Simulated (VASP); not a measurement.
Input of a VASP 6.6.1 run:

INCAR

```
  PREC = Accurate
  ENCUT = 600
  EDIFF = 1E-6
  ISMEAR = 0
  SIGMA = 0.2
  LREAL = F
  LASPH = T
  NELM = 120
  ALGO = Normal
  ISIF = 2
  LWAVE = F
  LCHARG = F
  GGA = PE
  NBANDS = 43
  GGA_COMPAT = F
```

File KPOINTS:

```
Automatic mesh
0
Gamma
  5 5 2
```

File POSCAR:

```
Zr2BeMo3
1.0
    3.7019830524      0.0000000000      0.0000000000
    0.0000000000      3.7019830524      0.0000000000
    0.0000000000      0.0000000000      7.6504562904
Zr Be Mo
2 1 3
Direct
    0.5000000000      0.5000000000      0.3659219312
    0.0000000000      0.0000000000      0.6617947129
    0.5000000000      0.5000000000      0.7528415679
    0.5000000000      0.0000000000      0.9817651133
    0.0000000000      0.5000000000      0.9817651133
    0.0000000000      0.0000000000      0.2559115914
```

Potentials or basis: VASP PAW PBE potentials, release 64 (Zr_sv, Be, Mo_sv).

Run with:

```bash
$ cat potpaw_PBE.64/Zr_sv/POTCAR potpaw_PBE.64/Be/POTCAR potpaw_PBE.64/Mo_sv/POTCAR > POTCAR
$ mpirun -np 1 vasp_std > vasp.out
```

Predict the pressure.

0.1 GPa.

What does it give for the largest force?

0.026 eV/Å.

Stress tensor (GPa, compression positive):
```
 0.20  0.00  0.00
 0.00  0.20  0.00
 0.00  0.00 -0.08
```

Caveat: the k points lie up to 0.41 Å⁻¹ apart.

Timing: the PBE single point behind this (6 atoms in its input) needed 87 s of wall time on one MPI rank of Intel Xeon (Emerald Rapids). The host was shared with other jobs.
